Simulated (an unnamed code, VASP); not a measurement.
**ScB2P3 in VASP and in the unnamed code**

```
CELL_PARAMETERS angstrom
2.60137 1.50190 4.21386
-2.60137 1.50190 4.21386
0.00000 -3.00380 4.21386
ATOMIC_POSITIONS crystal
Sc 0.50000 0.50000 0.50000
B 0.12443 0.12443 0.12443
B 0.87557 0.87557 0.87557
P 0.50000 0.00000 0.50000
P 0.00000 0.50000 0.50000
P 0.50000 0.50000 0.00000
```

Change from the starting cell: species swapped into the Y2CoRu3 type (R-3m, No. 166).

Alike in both runs: task relaxation of cell and atoms; functional PBE; k mesh 6 × 6 × 6; occupations gaussian, width 0.1 eV; no spin polarisation.

|  | VASP | unnamed code |
| --- | --- | --- |
| version | VASP 6.6.1 | unnamed code |
| potentials or method | VASP PAW PBE potentials, release 64 (Sc_sv, B, P) | scalar-relativistic, plane waves, PAW |
| plane-wave cutoff (eV) | 600 | 420 |
| valence electrons in the cell | 32 | 32 |

|  | VASP | unnamed code | unnamed code less VASP |
| --- | --- | --- | --- |
| gap on the k mesh at the Fermi level, each at its own relaxed structure (eV) | none | none | - |
| relaxed volume (Å³/atom) | 14.69 | 14.71 | +0.026 |
| relaxed length of the cell vector where the two differ most in proportion (Å) | 5.360 | 5.356 | -0.0033 |

A gap of «none» marks a metal or a gap that the smearing closes.

How long it took:

- unnamed code: 109 s of wall time on 1 thread of an Intel Xeon at 2.5 GHz (Skylake/Cascade Lake), started by `dft run input.yaml --threads 1 --pin off --max-ram 2560MiB --backend cpu --events-out ev --progress --plain --runs-dir out`.

Each time is that of a single run on a host shared with other jobs, which can slow it. The unnamed code's time covers its whole relaxation, of 11 steps. The unnamed code was a development build. These times show the scale of the cost.
